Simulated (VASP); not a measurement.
BN: single point with PBE

Crystal: BN.

```
B N
1.0
     2.55450    0.00000    0.00000
    -1.27725    2.21226    0.00000
     0.00000    0.00000    4.22451
B N
2 2
Direct
  0.66667 0.33333 0.00019
  0.33333 0.66667 0.50019
  0.66667 0.33333 0.37481
  0.33333 0.66667 0.87481
```

```
Program                : VASP 6.6.1
Task                   : single point
Functional             : PBE
Potentials or basis    : VASP PAW PBE potentials, release 64 (B, N)
Cutoff                 : 600 eV
k mesh                 : 8 × 8 × 5
Occupations            : gaussian, width 0.01 eV
Spin                   : no spin polarisation
Dipole correction      : no
Further INCAR settings : ALGO = Normal; EDIFF = 1e-06; NBANDS = 16
```

| Item | Value |
| --- | --- |
| Pressure | 0.0 GPa |
| Band gap on the k mesh | 5.52 eV (least direct gap 8.23 eV) |

Forces in eV/Å, atoms in the order of the input:
```
B    0.000  0.000  0.002
B    0.000  0.000  0.002
N    0.000  0.000 -0.002
N    0.000  0.000 -0.002
```

Levels at points of the mesh, in eV from the valence-band top:
```csv
k point,band 5,band 6,band 7,band 8,band 9,band 10,band 11,band 12
"(0.00, 0.00, 0.00)",-2.10,-0.26,0.00,0.00,8.33,8.33,8.55,9.41
"(0.50, 0.00, 0.00)",-6.85,-4.93,-4.36,-2.09,6.68,7.94,10.56,11.39
```

Wall time 13 s on 1 thread of Intel Xeon 8481C (shared host), peak memory 0.14 GiB.

A k mesh can miss the band edges.
